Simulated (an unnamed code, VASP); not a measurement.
**Pt: VASP beside the unnamed code**

The input POSCAR:

```
Pt
1.0
   -1.6079833000      1.6079833000      1.5842200000
    1.6079833000     -1.6079833000      1.5842200000
    1.6079833000      1.6079833000     -1.5842200000
Pt
1
Direct
    0.0000000000      0.0000000000      0.0000000000
```

Contents of INCAR.step1:

```
SYSTEM = Pt
PREC = Accurate
ENCUT = 520
ISMEAR = 0
SIGMA = 0.15
LREAL = .FALSE.
LASPH = .TRUE.
NELM = 100
NBANDS = 11
GGA = PE
ALGO = Normal
EDIFF = 1E-4
LWAVE = .TRUE.
LCHARG = .FALSE.
```

Contents of INCAR.step2:

```
SYSTEM = Pt
PREC = Accurate
ENCUT = 520
EDIFF = 1E-7
ISMEAR = 0
SIGMA = 0.15
LREAL = .FALSE.
LASPH = .TRUE.
NELM = 100
ALGO = Normal
ISIF = 2
LWAVE = .FALSE.
LCHARG = .FALSE.
METAGGA = R2SCAN
LMIXTAU = .TRUE.
NBANDS = 11
ISTART = 1
```

The input KPOINTS:

```
Automatic mesh
0
G
  22 22 22
  0 0 0
```

Input for the unnamed code:

```yaml
crystal:
  lattice:
    - [-1.6079833, 1.6079833, 1.58422]
    - [1.6079833, -1.6079833, 1.58422]
    - [1.6079833, 1.6079833, -1.58422]
  atoms:
    - { symbol: Pt, position: [0.0, 0.0, 0.0] }
basis:
  ecutwfc: 500
kpoints:
  mp_grid: { grid: [22, 22, 22] }
hamiltonian:
  xc: r2scan
scf:
  occupations: { method: gaussian, width: 0.15 }
output:
  forces: true
  stress: true
  eigenvalues: true
```

Change from the starting cell: strain +0.015 along x and y, +0.000 along z, atoms carried along.

Alike in both runs: task single point; functional r2SCAN; k mesh 22 × 22 × 22; occupations gaussian, width 0.15 eV; no spin polarisation.

```csv
,VASP,unnamed code
version,VASP 6.6.1,unnamed code
potentials or method,"VASP PAW PBE potentials, release 64 (Pt)","scalar-relativistic, plane waves, PAW"
plane-wave cutoff (eV),520,500
valence electrons in the cell,10,18
```

The unnamed code gave:

| Quantity | Value |
| --- | --- |
| gap on the k mesh at the Fermi level (eV) | none |
| pressure (GPa) | -12.6 |
| traceless stress, the component that is largest in VASP (GPa) | -0.82 |

Question: Which values does VASP return?

Answer: gap on the k mesh at the Fermi level (eV): none; pressure (GPa): -12.2; traceless stress, the component that is largest in VASP (GPa): -0.83.

VASP's potentials were made for PBE, not for r2SCAN. A gap of «none» marks a metal or a gap that the smearing closes. VASP's potentials hold 10 valence electrons a cell and the unnamed code's 18, so a difference there can come from the potentials and not from the codes.

Spin-orbit coupling is off throughout.

Cost of the runs:

- unnamed code: 43 s of wall time on 1 thread of an Intel Xeon at 2.5 GHz (Skylake/Cascade Lake), started by `dft run input.yaml --threads 1 --pin off --max-ram 2560MiB --backend cpu --events-out ev --progress --plain --runs-dir out`.

Each run was timed once on a host shared with other jobs, which can slow it. A time includes anything else that the run computed. The unnamed code was a development build.
